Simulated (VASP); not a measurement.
Wanted: the native input for a VASP 6.6.1 run.

* Task: single point
* Functional: PBE
* Potentials or basis: VASP PAW PBE potentials, release 64 (C, N)
* Cutoff: 520 eV
* k mesh: 6 × 6 × 6
* Occupations: gaussian, width 0.1 eV
* Spin: collinear spin, ferromagnetic start
* Starting moments: [1.0, 1.0, 1.0, 1.0, 1.0] μB
* Dipole correction: no
* Further INCAR settings: ALGO = Normal; EDIFF = 1e-07; NBANDS = 23

The structure of C3N2 lies in POSCAR:

```
C3N2
1.0
    1.5285433600      0.8825049200      7.0434253800
   -1.5285433600      0.8825049200      7.0434253800
    0.0000000000     -1.7650098500      7.0434253800
C N
3 2
Direct
    0.0000000000      0.0000000000      0.0000000000
    0.2117000100      0.2117000100      0.2117000100
    0.7882999900      0.7882999900      0.7882999900
    0.4007999900      0.4007999900      0.4007999900
    0.5992000100      0.5992000100      0.5992000100
```

The cell was generated, and may not be a known phase.

The input as run:

INCAR

```
SYSTEM = C3N2
PREC = Accurate
ENCUT = 520
EDIFF = 1E-7
ISMEAR = 0
SIGMA = 0.1
LREAL = .FALSE.
LASPH = .TRUE.
NELM = 150
ALGO = Normal
ISIF = 2
LWAVE = .FALSE.
LCHARG = .FALSE.
ISPIN = 2
MAGMOM = 1 1 1 1 1
LORBIT = 11
GGA = PE
NBANDS = 23
```

KPOINTS

```
regular mesh
0
G
  6 6 6
  0 0 0
```

Potentials or basis: VASP PAW PBE potentials, release 64 (C, N).

Run with:

```sh
$ cat potpaw_PBE.64/C/POTCAR potpaw_PBE.64/N/POTCAR > POTCAR
$ mpirun -np 1 vasp_std > vasp.out
```

It gave:

| Quantity | Value |
| --- | --- |
| Pressure | -40.1 GPa |
| Largest force | 3.281 eV/Å |
| Band gap on the k mesh | zero (filled and empty bands overlap) |
| Net moment | 0.00 μB per cell |
| Valence electrons inside the program's atomic spheres | C 1.90, 1.93 (each value once); N 3.32 |

Caveat: the k points lie up to 0.40 Å⁻¹ apart, too coarse for converged energies and pressures of a metal; forces of over 1 eV/Å act on the atoms, so gaps and moduli don't describe the material at rest.

Wall time 13 min on 1 thread of AMD EPYC 7R13, with other jobs on the host, peak memory 0.52 GiB.
